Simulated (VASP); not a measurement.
# Al36Si (a cell with a defect) in VASP: single point with PBE

Aim: the single point of Al36Si (a cell with a defect) with PBE.

Program: VASP 6.6.1. These are calculated values, not measurements. Logs are shortened: lines on timing, memory, paths and dates and some standing lists are left out, and cuts for length are marked.

### 1 The cell of the first run

The cell holds a defect, 37 atoms: a = 8.568 Å, b = 8.568 Å, c = 11.424 Å, α = 60.00°, β = 60.00°, γ = 60.00°.

### 2 Single point, PBE

Contents of INCAR:

```
PREC = Accurate
ENCUT = 400
EDIFF = 1E-6
ISMEAR = 1
SIGMA = 0.1
LREAL = Auto
LASPH = T
NELM = 120
ALGO = Normal
ISIF = 2
LWAVE = F
LCHARG = F
GGA = PE
NBANDS = 80
GGA_COMPAT = F
```

Contents of KPOINTS:

```
Automatic mesh
0
Gamma
  1 1 1
```

Contents of POSCAR:

```
Al36Si
1.0
    0.0000000000      6.0583944000      6.0583944000
    6.0583944000      0.0000000000      6.0583944000
    8.0778592000      8.0778592000      0.0000000000
Al Si
36 1
Direct
   -0.0085870111      0.0024939776      0.0055917662
    0.0223916588      0.0021643523      0.2510863893
   -0.0162877313      0.0084278930      0.5031636971
   -0.0009370470      0.0021292770      0.7517693549
   -0.0028717180      0.3330091880      0.0030061183
    0.0014123379      0.3383601933      0.2443514366
   -0.0119776784      0.3340105260      0.5002057352
   -0.0082610171      0.3326855875      0.7530807791
   -0.0057137251      0.6726268927      0.0021594830
   -0.0168650295      0.6823697381      0.2536157105
   -0.0097071099      0.6775551786      0.4953352616
   -0.0293992085      0.6749195794      0.7670191875
    0.3207558590     -0.0185941179      0.0054066924
    0.3621826767      0.0804458191      0.1786553175
    0.3308382333      0.0027585692      0.4925684394
    0.3214619867     -0.0005776283      0.7559220022
    0.3257519022      0.3856514360     -0.0275508021
    0.3307501737      0.3405172829      0.2472428586
    0.3238582486      0.3140232996      0.5013546163
    0.3402216600      0.2806408576      0.7840693732
    0.3279769141      0.6777139666     -0.0079790324
    0.3266802009      0.6507700291      0.2475717205
    0.2859481218      0.5709071202      0.5820185006
    0.3382114740      0.6850908386      0.7413649275
    0.6819773074     -0.0010442536     -0.0126521765
    0.6651504068      0.0047444088      0.2428057300
    0.6674745375     -0.0014835614      0.4942726657
    0.6587751204     -0.0027277029      0.7546570631
    0.6648591581      0.3371350337     -0.0036621089
    0.6755568769      0.3325017929      0.2432625961
    0.6564003988      0.3274896563      0.5072126659
    0.6636004087      0.3411557359      0.7450924621
    0.6584916294      0.6631141413      0.0027519668
    0.6642000725      0.6690492121      0.2490393742
    0.6576034403      0.6801282201      0.4920953562
    0.6672733291      0.6658285568      0.7447921350
    0.3150526978      0.8193977104      0.3753325510
```

Potentials or basis: VASP PAW PBE potentials, release 64 (Al, Si).

Started as:

```console
> cat potpaw_PBE.64/Al/POTCAR potpaw_PBE.64/Si/POTCAR > POTCAR
> mpirun -np 1 vasp_gam > vasp.out
```

OUTCAR:

```text
PREC = Accurate
   ENCUT = 400
   EDIFF = 1E-6
   ISMEAR = 1
   LREAL = Auto
   LASPH = T
   NELM = 120
   ISIF = 2
   GGA = PE

 ion  position               nearest neighbor table
   1  0.991  0.002  0.006-  13 2.73  26 2.75  25 2.78  10 2.79   9 2.83  29 2.83  21 2.84  16 2.84
                             5 2.84   8 2.86   4 2.87   2 2.94
   2  0.022  0.002  0.251-  13 2.70   3 2.75   6 2.76  11 2.80  22 2.83   5 2.84  37 2.86  30 2.91
                            10 2.91  27 2.92  14 2.93   1 2.94  26 3.10
   3  0.984  0.008  0.503-  37 2.54   2 2.75  31 2.77   7 2.79  27 2.81  28 2.83  11 2.85   4 2.88
                            15 2.89   6 2.89  12 2.94  23 3.29
   4  0.999  0.002  0.752-  25 2.70  16 2.77   8 2.81  24 2.81   9 2.84  12 2.85   7 2.86   1 2.87
                             3 2.88  32 2.89  15 2.90  28 2.92
   5  0.997  0.333  0.003-  20 2.75  30 2.75   6 2.80  12 2.82   1 2.84   2 2.84  33 2.87  29 2.87
                             8 2.88   9 2.89  17 2.90  13 2.90
   6  0.001  0.338  0.244-  14 2.74   2 2.76   5 2.80   9 2.82  30 2.82  18 2.85   7 2.85  34 2.86
                             3 2.89  10 2.93  17 2.96  31 2.98
   7  0.988  0.334  0.500-  32 2.79   3 2.79  19 2.80  31 2.83   6 2.85   4 2.86  15 2.89   8 2.90
                            35 2.90  10 2.90  18 2.91  11 2.93
   8  0.992  0.333  0.753-  29 2.79   4 2.81  36 2.82  32 2.82  16 2.84   1 2.86  19 2.87   5 2.88
                             7 2.90  12 2.93  11 2.95  20 2.97  23 3.25
   9  0.994  0.673  0.002-  17 2.67  25 2.74  12 2.78   6 2.82  34 2.82  21 2.82   1 2.83   4 2.84
[... 42 lines left out ...]
                            18 2.90   2 2.91  31 2.92  19 2.99
  31  0.656  0.327  0.507-  23 2.76   3 2.77  32 2.81  28 2.83   7 2.83  27 2.85  30 2.92  34 2.94
                            19 2.94  35 2.94  20 2.96   6 2.98
  32  0.664  0.341  0.745-  17 2.76   7 2.79  36 2.80  31 2.81   8 2.82  20 2.85  25 2.85  29 2.86
                            24 2.87   4 2.89  35 2.90  28 2.91
  33  0.658  0.663  0.003-  12 2.69  30 2.79  29 2.80  13 2.81  22 2.82  21 2.83  28 2.85  34 2.86
                             5 2.87  25 2.90  36 2.90   9 2.92
  34  0.664  0.669  0.249-  37 2.53  35 2.80  10 2.82   9 2.82  26 2.85   6 2.86  33 2.86  30 2.87
                            25 2.91  31 2.94  22 2.98  14 3.15
  35  0.658  0.680  0.492-  10 2.76  15 2.78  27 2.78  24 2.79  34 2.80  26 2.82  11 2.86  36 2.87
                            32 2.90   7 2.90  31 2.94  23 3.29
  36  0.667  0.666  0.745-  24 2.76  12 2.78  32 2.80  11 2.81   8 2.82  29 2.85  27 2.86  28 2.86
                            21 2.87  35 2.87  33 2.90  16 2.91
  37  0.315  0.819  0.375-  23 2.26  14 2.28  22 2.46  34 2.53   3 2.54  15 2.60   2 2.86  11 3.00

  LATTYP: Found a base centered monoclinic cell.
 ALAT       =    14.8399749405
 B/A-ratio  =     0.5773502692
 C/A-ratio  =     0.7698003589
 COS(beta)  =    -0.5773502692

  Lattice vectors:

 A1 = (   0.0000000000,  -6.0583944000,  -6.0583944000)
 A2 = (  -6.0583944000,   0.0000000000,  -6.0583944000)
 A3 = (   8.0778592000,   8.0778592000,   0.0000000000)

Analysis of symmetry for initial positions (statically):
=====================================================================
 Subroutine PRICEL returns:
 Original cell was already a primitive cell.

 Routine SETGRP: Setting up the symmetry group for a
 base centered monoclinic supercell.

 Subroutine GETGRP returns: Found  1 space group operations
 (whereof  1 operations were pure point group operations)
 out of a pool of  4 trial point group operations.

The static configuration has the point symmetry C_1 .

Analysis of symmetry for dynamics (positions and initial velocities):
=====================================================================
 Subroutine PRICEL returns:
 Original cell was already a primitive cell.

 Routine SETGRP: Setting up the symmetry group for a
 base centered monoclinic supercell.

 Subroutine GETGRP returns: Found  1 space group operations
 (whereof  1 operations were pure point group operations)
 out of a pool of  4 trial point group operations.

The dynamic configuration has the point symmetry C_1 .

 Subroutine INISYM returns: Found  1 space group operations
 (whereof  1 operations are pure point group operations),
 and found     1 'primitive' translations

----------------------------------------------------------------------------------------

                                     Primitive cell

  volume of cell :     592.9818

  direct lattice vectors                    reciprocal lattice vectors
     0.000000000  6.058394400  6.058394400    -0.082530117  0.082530117  0.082530117
     6.058394400  0.000000000  6.058394400     0.082530117 -0.082530117  0.082530117
     8.077859200  8.077859200  0.000000000     0.061897588  0.061897588 -0.061897588

  length of vectors
     8.567863527  8.567863527 11.423818036     0.142946356  0.142946356  0.107209767

  position of ions in fractional coordinates (direct lattice)
     0.991412989  0.002493978  0.005591766
     0.022391659  0.002164352  0.251086389
     0.983712269  0.008427893  0.503163697
     0.999062953  0.002129277  0.751769355
     0.997128282  0.333009188  0.003006118
     0.001412338  0.338360193  0.244351437
[... 29 lines left out ...]
     0.667273329  0.665828557  0.744792135
     0.315052698  0.819397710  0.375332551

  ion indices of the primitive-cell ions
   primitive index   ion index
                 1           1
                 2           2
                 3           3
                 4           4
                 5           5
                 6           6
[... 29 lines left out ...]
                36          36
                37          37

----------------------------------------------------------------------------------------

 KPOINTS: Automatic mesh

Automatic generation of k-mesh.
 Grid dimensions read from file:
 generate k-points for:    1    1    1

 Generating k-lattice:

  Cartesian coordinates                     Fractional coordinates (reciprocal lattice)
    -0.082530117  0.082530117  0.082530117     1.000000000  0.000000000  0.000000000
     0.082530117 -0.082530117  0.082530117     0.000000000  1.000000000  0.000000000
     0.061897588  0.061897588 -0.061897588     0.000000000  0.000000000  1.000000000

  Length of vectors
     0.142946356  0.142946356  0.107209767

  Shift w.r.t. Gamma in fractional coordinates (k-lattice)
     0.000000000  0.000000000  0.000000000

 Subroutine IBZKPT returns following result:
 ===========================================

 Found      1 irreducible k-points:

 Following reciprocal coordinates:
            Coordinates               Weight
  0.000000  0.000000  0.000000      1.000000
   k-points           NKPTS =      1   k-points in BZ     NKDIM =      1   number of bands    NBANDS=     80
   number of dos      NEDOS =    301   number of ions     NIONS =     37
   total plane-waves  NPLWV = 250880
   dimension x,y,z NGX =    56 NGY =   56 NGZ =   80
   dimension x,y,z NGXF=   112 NGYF=  112 NGZF=  160
   ions per type =              36   1
   NGX,Y,Z   is equivalent  to a cutoff of  10.87, 10.87, 11.64 a.u.
   NGXF,Y,Z  is equivalent  to a cutoff of  21.73, 21.73, 23.28 a.u.
 SYSTEM =  unknown system
   PREC   = accura    normal or accurate (medium, high low for compatibility)
   ISTART =      0    job   : 0-new  1-cont  2-samecut
   ICHARG =      2    charge: 1-file 2-atom 10-const
   ISPIN  =      1    spin polarized calculation?
   LNONCOLLINEAR =      F non collinear calculations
   LSORBIT =      F    spin-orbit coupling
   LASPH  =      T    aspherical Exc in radial PAW
   ENCUT  =  400.0 eV  29.40 Ry    5.42 a.u.  13.97 13.97 18.63*2*pi/ulx,y,z
   NELM   =    120;   NELMIN=  2; NELMDL= -5     # of ELM steps
   EDIFF  = 0.1E-05   stopping-criterion for ELM
   LREAL  =      T    real-space projection
   EDIFFG = 0.1E-04   stopping-criterion for IOM
   NSW    =      0    number of steps for IOM
   IBRION =     -1    ionic relax: 0-MD 1-quasi-New 2-CG
   NFREE  =      0    steps in history (QN), initial steepest desc. (CG)
   ISIF   =      2    stress and relaxation
   ISYM   =      2    0-nonsym 1-usesym 2-fastsym
   POTIM  = 0.5000    time-step for ionic-motion
   TEBEG  =    0.0;   TEEND  =   0.0 temperature during run
   PSTRESS=    0.0 pullay stress
   NELECT =     112.0000    total number of electrons
   NUPDOWN=      -1.0000    fix difference up-down
   EMIN   =  10.00;   EMAX   =-10.00  energy-range for DOS
   EFERMI =   0.00;   METHOD = LEGACY
   ISMEAR =     1;   SIGMA  =   0.10  broadening in eV -4-tet -1-fermi 0-gaus
   EFERMI_NEDOS =   21; number of points for ismear=-14 and -15
   IALGO  =     38    algorithm
   IMIX   =      4    mixing-type and parameters
     AMIX     =   0.40;   BMIX     =  1.00
     AMIX_MAG =   1.60;   BMIX_MAG =  1.00
  volume/ion in A,a.u.               =      16.03       108.15
  Fermi-wavevector in a.u.,A,eV,Ry     =   0.939291  1.775004 12.003992  0.882268
  Thomas-Fermi vector in A             =   2.066589
   LORBIT       =      0    0 simple, 1 ext, 2 COOP (PROOUT), +10 PAW based schemes
   GGA     = PE    functional components
   LHFCALC =     F    Hartree Fock is set to
   AEXX    =    0.0000 exact exchange contribution
   IVDW    =     0    specifies the selected vdW correction
   LEPSILON=     F    determine dielectric tensor
   LRPA    =     F    only Hartree local field effects (RPA)
 non-spin polarized calculation
 Methfessel and Paxton  Order N= 1 SIGMA  =   0.10
  energy-cutoff  :      400.00
  volume of cell :      592.98
 maximum number of plane-waves:      5380
 NGX is ok and might be reduce to    54

 number of electron     112.0000000 magnetization

 Free energy of the ion-electron system (eV)
  ---------------------------------------------------
  ext. energy  EPLUGINS =         0.00000000
  ---------------------------------------------------
  free energy    TOTEN  =      -133.04992218 eV

  energy without entropy =     -133.05082335  energy(sigma->0) =     -133.05022257

 E-fermi :   8.4435     XC(G=0): -10.2979

 val. band max:        8.3907158759   @ k =   0.0000   0.0000   0.0000
 cond. band min:       8.4853163011   @ k =   0.0000   0.0000   0.0000
 fundamental gap:      0.0946004252
 Fermi energy:         8.4434657687

 k-point     1 :       0.0000    0.0000    0.0000
  band No.  band energies     occupation
      1      -3.1950      2.00000
      2      -1.8073      2.00000
      3      -1.3452      2.00000
      4      -0.7635      2.00000
      5      -0.4226      2.00000
      6      -0.2578      2.00000
[... 60 lines left out ...]
     67       9.3154     -0.00000
     68       9.4004     -0.00000
 [bands above 68 left out]

------------------------ aborting loop because EDIFF is reached ----------------------------------------

  FORCE on cell =-STRESS in cart. coord.  units (eV):
  Direction    XX          YY          ZZ          XY          YZ          ZX
  --------------------------------------------------------------------------------------
  -------------------------------------------------------------------------------------
  Total        6.8210415      9.7836119     40.8324936    -43.8761342     31.6876354     33.5343243
  in kB       18.4297699     26.4343381    110.3253021   -118.5489138     85.6168127     90.6063806
  external PRESSURE =      51.7298033 kB  Pullay stress =       0.0000000 kB

 VOLUME and BASIS-vectors are now :
 -----------------------------------------------------------------------------
  energy-cutoff  :      400.00
  volume of cell :      592.98
      direct lattice vectors                 reciprocal lattice vectors
     0.000000000  6.058394400  6.058394400    -0.082530117  0.082530117  0.082530117
     6.058394400  0.000000000  6.058394400     0.082530117 -0.082530117  0.082530117
     8.077859200  8.077859200  0.000000000     0.061897588  0.061897588 -0.061897588

 POSITION                                       TOTAL-FORCE (eV/Angst)
 -----------------------------------------------------------------------------------
      0.06028      6.05154      6.02148         0.002859     -0.006679     -0.003717
      2.04135      2.16390      0.14877         0.001012      0.001937     -0.000817
      4.11554     10.02420      6.01078         0.000418      0.002559     -0.008703
      6.08559     12.12540      6.06562         0.003784     -0.001874     -0.001375
      2.04178      6.06528      8.05850        -0.005603     -0.000748      0.004977
      4.02376      1.98239      2.05848         0.000512      0.001285      0.004080
[... 29 lines left out ...]
     10.05018     10.05893      8.07646        -0.000174      0.002114      0.001833
      7.99612      4.94060      6.87295        -0.013069     -0.004884      0.012197
 -----------------------------------------------------------------------------------
    total drift:                                0.001089      0.001935     -0.001446

  FREE ENERGIE OF THE ION-ELECTRON SYSTEM (eV)
  ---------------------------------------------------
  free  energy   TOTEN  =      -133.0499221817 eV

  energy  without entropy=     -133.0508233501  energy(sigma->0) =     -133.05022257
```

Wall time 2 min (1 thread of Intel Xeon 8481C, shared host); peak memory 0.48 GiB.

What came out:

```
Free energy   : -133.0499 eV
Pressure      : 5.2 GPa
Largest force : 0.019 eV/Å
```

Forces in eV/Å, atoms in the order of the input:
```
Al   0.003 -0.007 -0.004
Al   0.001  0.002 -0.001
Al   0.000  0.003 -0.009
Al   0.004 -0.002 -0.001
Al  -0.006 -0.001  0.005
Al   0.001  0.001  0.004
Al   0.002  0.004  0.003
Al   0.003 -0.001 -0.004
Al   0.000 -0.001  0.001
Al   0.005 -0.003 -0.005
Al  -0.001  0.003 -0.004
Al  -0.002 -0.003 -0.006
Al  -0.002  0.004 -0.001
Al   0.001  0.007 -0.001
Al  -0.003  0.005 -0.003
Al  -0.003  0.001 -0.001
Al  -0.011  0.000  0.003
Al  -0.002  0.004 -0.001
Al   0.003  0.002  0.003
Al   0.002 -0.005 -0.007
Al   0.000  0.003  0.004
Al   0.005  0.003 -0.002
Al   0.004 -0.005  0.018
Al  -0.001 -0.002  0.007
Al   0.003 -0.003  0.005
Al   0.001 -0.003  0.002
Al   0.003 -0.001  0.008
Al  -0.001 -0.001  0.005
Al  -0.008  0.002 -0.005
Al   0.000 -0.002 -0.009
Al   0.004 -0.002 -0.009
Al   0.004  0.006 -0.006
Al  -0.003 -0.003  0.000
Al   0.004  0.001 -0.003
Al   0.001 -0.004 -0.003
Al   0.000  0.002  0.002
Si  -0.013 -0.005  0.012
```

Caveat: the k points lie up to 0.90 Å⁻¹ apart, too coarse for converged energies, forces and pressures.
